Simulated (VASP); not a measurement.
# CsBr (P1) in VASP: single point with LDA

Aim: the single point of CsBr with LDA.

All numbers are computed with VASP 6.6.1; they aren't measurements. Logs are shortened: lines on timing, memory, paths and dates and some standing lists are left out, and cuts for length are marked.

## 1. The cell of the first run

The typed cell holds 2 atoms: a = 4.346 Å, b = 4.309 Å, c = 4.213 Å, α = 89.18°, β = 90.20°, γ = 88.47°.

## 2. Single point, LDA

Input file INCAR:

```
SYSTEM = CsBr
ALGO = Normal
EDIFF = 1E-6
ENCUT = 500
GGA_COMPAT = .FALSE.
ISIF = 2
ISMEAR = 0
LASPH = .TRUE.
LCHARG = .FALSE.
LREAL = .FALSE.
LWAVE = .FALSE.
NBANDS = 15
NELM = 120
PREC = Accurate
SIGMA = 0.01
```

Input file KPOINTS:

```
k-points
0
G
  3 3 3
  0 0 0
```

Input file POSCAR:

```
CsBr
1.0
    4.3456500000      0.0578200000     -0.0076600000
    0.0578200000      4.3086800000      0.0306000000
   -0.0076600000      0.0306000000      4.2131200000
Cs Br
1 1
Direct
    0.0193800000      0.0011900000      0.9953700000
    0.5130300000      0.5078300000      0.5034500000
```

Potentials or basis: VASP PAW LDA potentials, release 64 (Cs_sv, Br).

The run is started by

```bash
$ cat potpaw_LDA.64/Cs_sv/POTCAR potpaw_LDA.64/Br/POTCAR > POTCAR
$ mpirun -np 1 vasp_std > vasp.out
```

OUTCAR:

```text
SYSTEM = CsBr
   EDIFF = 1E-6
   ENCUT = 500
   ISIF = 2
   ISMEAR = 0
   LASPH = .TRUE.
   LREAL = .FALSE.
   NELM = 120
   PREC = Accurate

 ion  position               nearest neighbor table
   1  0.019  0.001  0.995-
   2  0.513  0.508  0.503-

  LATTYP: Found a triclinic cell.
 ALAT       =     7.4065083525
 B/A-ratio  =     1.2819359106
 C/A-ratio  =     0.5818094548
 COS(alpha) =     0.0005007892
 COS(beta)  =     0.5742948808
 COS(gamma) =     0.7764628409

  Lattice vectors:

 A1 = (  -4.2954900000,   4.2814600000,   4.2513800000)
 A2 = (  -4.3609700000,   0.0033800000,   8.4339000000)
 A3 = (   0.0578200000,   4.3086800000,   0.0306000000)

Analysis of symmetry for initial positions (statically):
=====================================================================
 Subroutine PRICEL returns:
 Original cell was already a primitive cell.

 Routine SETGRP: Setting up the symmetry group for a
 triclinic supercell.

 Subroutine GETGRP returns: Found  1 space group operations
 (whereof  1 operations were pure point group operations)
 out of a pool of  2 trial point group operations.

The static configuration has the point symmetry C_1 .

Analysis of symmetry for dynamics (positions and initial velocities):
=====================================================================
 Subroutine PRICEL returns:
 Original cell was already a primitive cell.

 Routine SETGRP: Setting up the symmetry group for a
 triclinic supercell.

 Subroutine GETGRP returns: Found  1 space group operations
 (whereof  1 operations were pure point group operations)
 out of a pool of  2 trial point group operations.

The dynamic configuration has the point symmetry C_1 .

 Subroutine INISYM returns: Found  1 space group operations
 (whereof  1 operations are pure point group operations),
 and found     1 'primitive' translations

----------------------------------------------------------------------------------------

                                     Primitive cell

  volume of cell :      78.8681

  direct lattice vectors                    reciprocal lattice vectors
     4.345650000  0.057820000 -0.007660000     0.230157086 -0.003091707  0.000440911
     0.057820000  4.308680000  0.030600000    -0.003091707  0.232143145 -0.001691683
    -0.007660000  0.030600000  4.213120000     0.000440911 -0.001691683  0.237366878

  length of vectors
     4.346041388  4.309176587  4.213238086     0.230178273  0.232169896  0.237373316

  position of ions in fractional coordinates (direct lattice)
     0.019380000  0.001190000  0.995370000
     0.513030000  0.507830000  0.503450000

  ion indices of the primitive-cell ions
   primitive index   ion index
                 1           1
                 2           2

----------------------------------------------------------------------------------------

 KPOINTS: k-points

Automatic generation of k-mesh.
 Grid dimensions read from file:
 generate k-points for:    3    3    3

 Generating k-lattice:

  Cartesian coordinates                     Fractional coordinates (reciprocal lattice)
     0.076719029 -0.001030569  0.000146970     0.333333333  0.000000000  0.000000000
    -0.001030569  0.077381048 -0.000563894    -0.000000000  0.333333333  0.000000000
     0.000146970 -0.000563894  0.079122293     0.000000000  0.000000000  0.333333333

  Length of vectors
     0.076726091  0.077389965  0.079124439

  Shift w.r.t. Gamma in fractional coordinates (k-lattice)
     0.000000000  0.000000000  0.000000000

 Subroutine IBZKPT returns following result:
 ===========================================

 Found     14 irreducible k-points:

 Following reciprocal coordinates:
            Coordinates               Weight
  0.000000  0.000000  0.000000      1.000000
  0.333333  0.000000 -0.000000      2.000000
 -0.000000  0.333333  0.000000      2.000000
  0.333333  0.333333  0.000000      2.000000
 -0.333333  0.333333  0.000000      2.000000
 -0.000000  0.000000  0.333333      2.000000
  0.333333  0.000000  0.333333      2.000000
 -0.333333 -0.000000  0.333333      2.000000
  0.000000  0.333333  0.333333      2.000000
  0.333333  0.333333  0.333333      2.000000
 -0.333333  0.333333  0.333333      2.000000
 -0.000000 -0.333333  0.333333      2.000000
  0.333333 -0.333333  0.333333      2.000000
 -0.333333 -0.333333  0.333333      2.000000
   k-points           NKPTS =     14   k-points in BZ     NKDIM =     14   number of bands    NBANDS=     15
   number of dos      NEDOS =    301   number of ions     NIONS =      2
   total plane-waves  NPLWV =  32768
   dimension x,y,z NGX =    32 NGY =   32 NGZ =   32
   dimension x,y,z NGXF=    64 NGYF=   64 NGZF=   64
   ions per type =               1   1
   NGX,Y,Z   is equivalent  to a cutoff of  12.24, 12.35, 12.63 a.u.
   NGXF,Y,Z  is equivalent  to a cutoff of  24.48, 24.69, 25.25 a.u.
 SYSTEM =  CsBr
   PREC   = accura    normal or accurate (medium, high low for compatibility)
   ISTART =      0    job   : 0-new  1-cont  2-samecut
   ICHARG =      2    charge: 1-file 2-atom 10-const
   ISPIN  =      1    spin polarized calculation?
   LNONCOLLINEAR =      F non collinear calculations
   LSORBIT =      F    spin-orbit coupling
   LASPH  =      T    aspherical Exc in radial PAW
   ENCUT  =  500.0 eV  36.75 Ry    6.06 a.u.   7.92  7.86  7.68*2*pi/ulx,y,z
   NELM   =    120;   NELMIN=  2; NELMDL= -5     # of ELM steps
   EDIFF  = 0.1E-05   stopping-criterion for ELM
   LREAL  =      F    real-space projection
   EDIFFG = 0.1E-04   stopping-criterion for IOM
   NSW    =      0    number of steps for IOM
   IBRION =     -1    ionic relax: 0-MD 1-quasi-New 2-CG
   NFREE  =      0    steps in history (QN), initial steepest desc. (CG)
   ISIF   =      2    stress and relaxation
   ISYM   =      2    0-nonsym 1-usesym 2-fastsym
   POTIM  = 0.5000    time-step for ionic-motion
   TEBEG  =    0.0;   TEEND  =   0.0 temperature during run
   PSTRESS=    0.0 pullay stress
   NELECT =      16.0000    total number of electrons
   NUPDOWN=      -1.0000    fix difference up-down
   EMIN   =  10.00;   EMAX   =-10.00  energy-range for DOS
   EFERMI =   0.00;   METHOD = LEGACY
   ISMEAR =     0;   SIGMA  =   0.01  broadening in eV -4-tet -1-fermi 0-gaus
   EFERMI_NEDOS =   21; number of points for ismear=-14 and -15
   IALGO  =     38    algorithm
   IMIX   =      4    mixing-type and parameters
     AMIX     =   0.40;   BMIX     =  1.00
     AMIX_MAG =   1.60;   BMIX_MAG =  1.00
  volume/ion in A,a.u.               =      39.43       266.11
  Fermi-wavevector in a.u.,A,eV,Ry     =   0.961939  1.817802 12.589844  0.925327
  Thomas-Fermi vector in A             =   2.091355
   LORBIT       =      0    0 simple, 1 ext, 2 COOP (PROOUT), +10 PAW based schemes
   GGA     = CA    functional components
   LHFCALC =     F    Hartree Fock is set to
   AEXX    =    0.0000 exact exchange contribution
   IVDW    =     0    specifies the selected vdW correction
   LEPSILON=     F    determine dielectric tensor
   LRPA    =     F    only Hartree local field effects (RPA)
 non-spin polarized calculation
 Gauss-broadening in eV      SIGMA  =   0.01
  energy-cutoff  :      500.00
  volume of cell :       78.87
 maximum number of plane-waves:      2015
   NGX = 15   NGY = 15   NGZ = 15

 number of electron      16.0000002 magnetization

 Free energy of the ion-electron system (eV)
  ---------------------------------------------------
  ext. energy  EPLUGINS =         0.00000000
  ---------------------------------------------------
  free energy    TOTEN  =        -6.73348974 eV

  energy without entropy =       -6.73348974  energy(sigma->0) =       -6.73348974

 E-fermi :  -0.2940     XC(G=0):  -8.4046

 val. band max:       -0.3374862540   @ k =   0.0000   0.0000   0.0000
 cond. band min:       3.7114441872   @ k =   0.0000   0.0000   0.0000
 fundamental gap:      4.0489304412
 Fermi energy:        -0.2940465691

 k-point     1 :       0.0000    0.0000    0.0000
  band No.  band energies     occupation
      1     -20.1437      2.00000
      2     -12.7945      2.00000
      3      -6.7679      2.00000
      4      -6.7367      2.00000
      5      -6.6893      2.00000
      6      -0.4563      2.00000
      7      -0.4207      2.00000
      8      -0.3375      2.00000
      9       3.7114      0.00000
     10       4.2272      0.00000
     11       4.2961      0.00000
     12       8.4402      0.00000
     13       8.6170      0.00000
     14       8.7816      0.00000
     15      11.3953      0.00000

 k-point     2 :       0.3333    0.0000   -0.0000
  band No.  band energies     occupation
      1     -20.1069      2.00000
      2     -12.8150      2.00000
      3      -7.0203      2.00000
      4      -6.6637      2.00000
      5      -6.6166      2.00000
      6      -1.5257      2.00000
      7      -0.6085      2.00000
      8      -0.4890      2.00000
      9       4.8954      0.00000
     10       5.7338      0.00000
     11       6.1692      0.00000
     12       8.2766      0.00000
     13       8.3952      0.00000
     14       8.5472      0.00000
     15       9.1962      0.00000

 k-point     3 :      -0.0000    0.3333    0.0000
  band No.  band energies     occupation
      1     -20.1038      2.00000
      2     -12.8106      2.00000
      3      -7.0380      2.00000
      4      -6.6751      2.00000
      5      -6.6132      2.00000
      6      -1.5241      2.00000
      7      -0.6415      2.00000
      8      -0.4851      2.00000
      9       4.8998      0.00000
     10       5.7675      0.00000
     11       6.2249      0.00000
     12       8.2352      0.00000
     13       8.3683      0.00000
     14       8.5352      0.00000
     15       9.1486      0.00000

 k-point     4 :       0.3333    0.3333    0.0000
  band No.  band energies     occupation
      1     -20.0717      2.00000
      2     -12.7491      2.00000
      3      -7.2024      2.00000
      4      -7.0952      2.00000
      5      -6.5627      2.00000
      6      -1.2294      2.00000
      7      -0.8550      2.00000
      8      -0.4035      2.00000
      9       4.9085      0.00000
     10       5.5046      0.00000
     11       7.1677      0.00000
     12       7.5532      0.00000
     13       7.7380      0.00000
     14       8.3529      0.00000
     15       9.7193      0.00000
[... 127 lines left out ...]
 k-point    12 :      -0.0000   -0.3333    0.3333
  band No.  band energies     occupation
      1     -20.0589      2.00000
      2     -12.7390      2.00000
      3      -7.2242      2.00000
      4      -7.0851      2.00000
      5      -6.6039      2.00000
      6      -1.2285      2.00000
      7      -0.9030      2.00000
      8      -0.5529      2.00000
      9       5.0168      0.00000
     10       5.4486      0.00000
     11       6.8879      0.00000
     12       7.5896      0.00000
     13       7.7424      0.00000
     14       8.4780      0.00000
     15       9.9962      0.00000

 k-point    13 :       0.3333   -0.3333    0.3333
  band No.  band energies     occupation
      1     -20.0287      2.00000
      2     -12.6767      2.00000
      3      -7.1379      2.00000
      4      -7.0750      2.00000
      5      -7.0573      2.00000
      6      -1.2820      2.00000
      7      -1.2726      2.00000
      8      -0.9982      2.00000
      9       6.2082      0.00000
     10       6.9499      0.00000
     11       7.0619      0.00000
     12       7.4950      0.00000
     13       7.6262      0.00000
     14       7.8583      0.00000
     15      11.6878      0.00000

 k-point    14 :      -0.3333   -0.3333    0.3333
  band No.  band energies     occupation
      1     -20.0291      2.00000
      2     -12.6771      2.00000
      3      -7.1200      2.00000
      4      -7.0760      2.00000
      5      -7.0499      2.00000
      6      -1.2979      2.00000
      7      -1.2802      2.00000
      8      -1.0564      2.00000
      9       6.1063      0.00000
     10       6.9996      0.00000
     11       7.1376      0.00000
     12       7.5124      0.00000
     13       7.7453      0.00000
     14       7.7997      0.00000
     15      11.7140      0.00000

------------------------ aborting loop because EDIFF is reached ----------------------------------------

  FORCE on cell =-STRESS in cart. coord.  units (eV):
  Direction    XX          YY          ZZ          XY          YZ          ZX
  --------------------------------------------------------------------------------------
  -------------------------------------------------------------------------------------
  Total       -0.9127642     -0.8140193     -0.5489328     -0.0843203     -0.0383697      0.0160156
  in kB      -18.5424826    -16.5365137    -11.1513762     -1.7129369     -0.7794661      0.3253509
  external PRESSURE =     -15.4101242 kB  Pullay stress =       0.0000000 kB

 VOLUME and BASIS-vectors are now :
 -----------------------------------------------------------------------------
  energy-cutoff  :      500.00
  volume of cell :       78.87
      direct lattice vectors                 reciprocal lattice vectors
     4.345650000  0.057820000 -0.007660000     0.230157086 -0.003091707  0.000440911
     0.057820000  4.308680000  0.030600000    -0.003091707  0.232143145 -0.001691683
    -0.007660000  0.030600000  4.213120000     0.000440911 -0.001691683  0.237366878

 POSITION                                       TOTAL-FORCE (eV/Angst)
 -----------------------------------------------------------------------------------
      0.07666      0.03671      4.19350        -0.020008      0.018997      0.018498
      2.25496      2.23315      2.13271         0.020008     -0.018997     -0.018498
 -----------------------------------------------------------------------------------
    total drift:                               -0.000123     -0.000053     -0.000076

  FREE ENERGIE OF THE ION-ELECTRON SYSTEM (eV)
  ---------------------------------------------------
  free  energy   TOTEN  =        -6.7334897385 eV

  energy  without entropy=       -6.7334897385  energy(sigma->0) =       -6.73348974
```

Run time: 14 s. Hardware: 1 thread of Intel Xeon 8259CL, shared host; peak memory 0.16 GiB.

Results:

* Free energy: -6.7335 eV
* Pressure: -1.5 GPa
* Largest force: 0.033 eV/Å
* Band gap on the k mesh: 4.05 eV, direct

Forces in eV/Å, atoms in the order of the input:
```
Cs  -0.020  0.019  0.018
Br   0.020 -0.019 -0.018
```

Caveat: the k points lie up to 0.50 Å⁻¹ apart; spin-orbit coupling is left out, which moves the levels of the heavy elements.
